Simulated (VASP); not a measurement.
A run of VASP 6.6.1 is set up as follows.

INCAR

```
SYSTEM = CoS
ALGO = Normal
EDIFF = 1E-6
ENCUT = 600
GGA_COMPAT = .FALSE.
ISIF = 2
ISMEAR = 0
ISPIN = 2
LASPH = .TRUE.
LCHARG = .FALSE.
LDAU = .TRUE.
LDAUJ = 0.5 0
LDAUL = 2 -1
LDAUPRINT = 1
LDAUTYPE = 1
LDAUU = 5 0
LMAXMIX = 4
LORBIT = 11
LREAL = .FALSE.
LWAVE = .FALSE.
MAGMOM = 0 0
NBANDS = 18
NELM = 200
NUPDOWN = 0.0
PREC = Accurate
SIGMA = 0.05
```

KPOINTS

```
k-points
0
G
  6 6 6
  0 0 0
```

Contents of POSCAR:

```
CoS
1.0
    3.1097975700      0.0000000000      0.0000000000
    0.0000000000      3.1097975700      0.0000000000
    0.0000000000      0.0000000000      3.1097975700
Co S
1 1
Direct
    0.0000000000      0.0000000000      0.0000000000
    0.5000000000      0.5000000000      0.5000000000
```

Potentials or basis: VASP PAW LDA potentials, release 64 (Co, S).

Command:

```sh
$ cat potpaw_LDA.64/Co/POTCAR potpaw_LDA.64/S/POTCAR > POTCAR
$ mpirun -np 1 vasp_std > vasp.out
```

Task: What does it give for the pressure?

Result: -31.0 GPa.

Eigenvalues of the final occupation matrices:
| site | spin | trace | eigenvalues |
| --- | --- | --- | --- |
| site 1 d | 1 | 3.76 | 0.65 0.65 0.65 0.91 0.91 |
| site 1 d | 2 | 3.76 | 0.65 0.65 0.65 0.91 0.91 |

Caveat: the cell stands under tension; the total moment is fixed, so each spin has its own Fermi level.

Run time: the LDA+U single point behind this (2 atoms in its input) took 14 s of wall time on one MPI rank of Intel Xeon 8481C. The host was shared, so the time is rough.
